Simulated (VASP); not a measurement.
Here is a VASP 6.6.1 calculation.

File INCAR:

```
PREC = Accurate
ENCUT = 520
EDIFF = 1E-7
ISMEAR = 0
SIGMA = 0.15
LREAL = False
LASPH = True
NELM = 150
ALGO = Normal
ISIF = 2
LWAVE = False
LCHARG = True
ISPIN = 2
MAGMOM = 1 1 0 0 0 0 0
LORBIT = 11
LMAXMIX = 4
GGA = PE
LELF = True
LVHAR = True
NBANDS = 44
```

Contents of KPOINTS:

```
Automatic mesh
0
Gamma
  2 2 4
```

The input POSCAR:

```
Ti2WO4
1.0
    5.2538232429      0.0000000000      0.0000000000
    0.0000000000      5.2538232429      0.0000000000
    0.0000000000      0.0000000000      2.7554790858
Ti W O
2 1 4
Direct
    0.5000000000      0.0000000000      0.5000000000
    0.0000000000      0.5000000000      0.5000000000
    0.0000000000      0.0000000000      0.0000000000
    0.2626860271      0.2626860271      0.0000000000
    0.7373139729      0.2626860271      0.0000000000
    0.7373139729      0.7373139729      0.0000000000
    0.2626860271      0.7373139729      0.0000000000
```

Potentials or basis: VASP PAW PBE potentials, release 64 (Ti_sv, W_sv, O).

Launch:

```sh
$ cat potpaw_PBE.64/Ti_sv/POTCAR potpaw_PBE.64/W_sv/POTCAR potpaw_PBE.64/O/POTCAR > POTCAR
$ mpirun -np 1 vasp_std > vasp.out
```

Q: Predict the pressure.

A: 0.6 GPa.

Q: Predict the band gap on the k mesh.

A: Zero (filled and empty bands overlap).

Stress tensor (GPa, compression positive):
```
 1.15  0.00  0.00
 0.00  1.15  0.00
 0.00  0.00 -0.38
```

Caveat: the k points lie up to 0.60 Å⁻¹ apart, too coarse for converged energies and pressures of a metal; spin-orbit coupling is left out, which moves the levels of the heavy elements; semilocal functionals often make such compounds metallic where correlation or magnetic order opens a gap, which also shifts bond lengths.

Run time: the PBE single point behind this (7 atoms in its input) took 82 s of wall time on one MPI rank of Intel Xeon Platinum 8259CL (Skylake/Cascade Lake). The host was shared with other jobs.
